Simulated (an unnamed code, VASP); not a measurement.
**One calculation of Ir2O, two programs**

```
Ir O
1.0
     4.22491    0.00000    0.00000
    -2.11245    3.65888    0.00000
     0.00000    0.00000    2.65423
Ir O
2 1
Direct
  0.33333 0.66667 0.50000
  0.66667 0.33333 0.50000
  0.00000 0.00000 0.00000
```

Change from the starting cell: species swapped into the LaGa2 type (P6/mmm, No. 191).

Alike in both runs: task relaxation of cell and atoms; functional PBE; k mesh 12 × 12 × 18; occupations gaussian, width 0.1 eV; no spin polarisation.

```csv
,VASP,unnamed code
version,VASP 6.6.1,unnamed code
potentials or method,"VASP PAW PBE potentials, release 64 (Ir, O)","scalar-relativistic, plane waves, PAW"
plane-wave cutoff (eV),600,420
valence electrons in the cell,24,40
```

```csv
,VASP,unnamed code,unnamed code less VASP
"gap on the k mesh at the Fermi level, each at its own relaxed structure (eV)",none,none,-
relaxed volume (Å³/atom),13.62,13.62,-0.003
relaxed length of the cell vector where the two differ most in proportion (Å),4.234,4.234,-0.0005
```

A gap of «none» marks a metal or a gap that the smearing closes. VASP's potentials hold 24 valence electrons a cell and the unnamed code's 40, so a difference there can come from the potentials and not from the codes.

Neither program's run includes spin-orbit coupling.

Time and hardware:

- unnamed code: 25 s of wall time on 1 thread of an Intel Xeon 6975P-C (Granite Rapids), started by `dft run input.yaml --threads 1 --pin off --max-ram 2560MiB --backend cpu --events-out ev --progress --plain --runs-dir out`.

Each time is that of a single run on a shared host, so it is rough. The unnamed code's time covers its whole relaxation, of 5 steps. The unnamed code was a development build. These times show the scale of the cost.
